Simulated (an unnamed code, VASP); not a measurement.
**InAs in VASP and in the unnamed code**

File INCAR:

```
SYSTEM = InAs
PREC     = Accurate       ! precision mode
ENCUT    = 500            ! plane-wave cutoff, eV
EDIFF    = 1E-6           ! SCF threshold, eV
ISMEAR   = 0              ! smearing method
SIGMA    = 0.15           ! smearing width, eV
LREAL    = .False.        ! projectors in reciprocal space
LASPH    = .True.         ! aspherical terms in the spheres
NELM     = 120            ! most SCF steps
ALGO     = Normal         ! electronic algorithm
ISIF     = 2              ! what is computed and relaxed
LWAVE    = .False.        ! write WAVECAR
LCHARG   = .False.        ! write CHGCAR
GGA      = PE             ! functional
NBANDS   = 16             ! bands
GGA_COMPAT= .False.
```

The input KPOINTS:

```
regular mesh
0
Gamma
  14 14 14
  0 0 0
```

Contents of POSCAR:

```
InAs
1.0
    0.1323000000      3.0240000000      3.0240000000
    3.1563000000      0.0000000000      3.1563000000
    3.0240000000      3.0240000000      0.1323000000
In As
1 1
Direct
    0.0000000000      0.0000000000      0.0000000000
    0.7500000000      0.7500000000      0.7500000000
```

Input for the unnamed code:

```yaml
crystal:
  lattice:
    - [0.1323, 3.024, 3.024]
    - [3.1563, 0.0, 3.1563]
    - [3.024, 3.024, 0.1323]
  atoms:
    - { symbol: In, position: [0.0, 0.0, 0.0] }
    - { symbol: As, position: [0.75, 0.75, 0.75] }
basis:
  ecutwfc: 420
kpoints:
  mp_grid: { grid: [14, 14, 14] }
hamiltonian:
  xc: pbe
scf:
  occupations: { method: gaussian, width: 0.15 }
output:
  forces: true
  stress: true
  eigenvalues: true
```

Change from the starting cell: strain +0.0875 x Voigt [0, 0, 0, 0, 1, 0], atoms carried along.

Alike in both runs: task single point; functional PBE; k mesh 14 × 14 × 14; occupations gaussian, width 0.15 eV; no spin polarisation.

```csv
,VASP,unnamed code
version,VASP 6.6.1,unnamed code
potentials or method,"VASP PAW PBE potentials, release 64 (In_d, As), cutoff 500 eV","scalar-relativistic, plane waves, PAW"
valence electrons in the cell,18,28
```

|  | VASP | unnamed code | unnamed code less VASP |
| --- | --- | --- | --- |
| gap on the k mesh at the Fermi level (eV) | none | none | - |
| pressure (GPa) | 4.7 | 4.6 | -0.07 |
| traceless stress, the component that is largest in VASP (GPa) | -5.66 | -5.64 | +0.021 |
| rms of the force components (eV/Å) | 0.460 | 0.458 | -0.0024 |

Atom by atom the forces differ by 0.002 eV/Å (rms over components). A gap of «none» marks a metal or a gap that the smearing closes. VASP's potentials hold 18 valence electrons a cell and the unnamed code's 28, so a difference there can come from the potentials and not from the codes.

Cost of the runs:

|  | VASP | unnamed code |
| --- | --- | --- |
| wall time | not given | 40 s |
| run on | 1 core | 1 thread |
| processor | Intel Xeon 6975P-C | Intel Xeon at 2.7 GHz |
| launch command | `mpirun -np 1 vasp_std > vasp.out` | `dft run input.yaml --threads 1 --pin off --max-ram 2560MiB --backend cpu --events-out ev --progress --plain --runs-dir out` |

Each time is that of a single run on a shared host, so it is rough. A time includes anything else that the run computed. The unnamed code was a development build. These times show the scale of the cost.
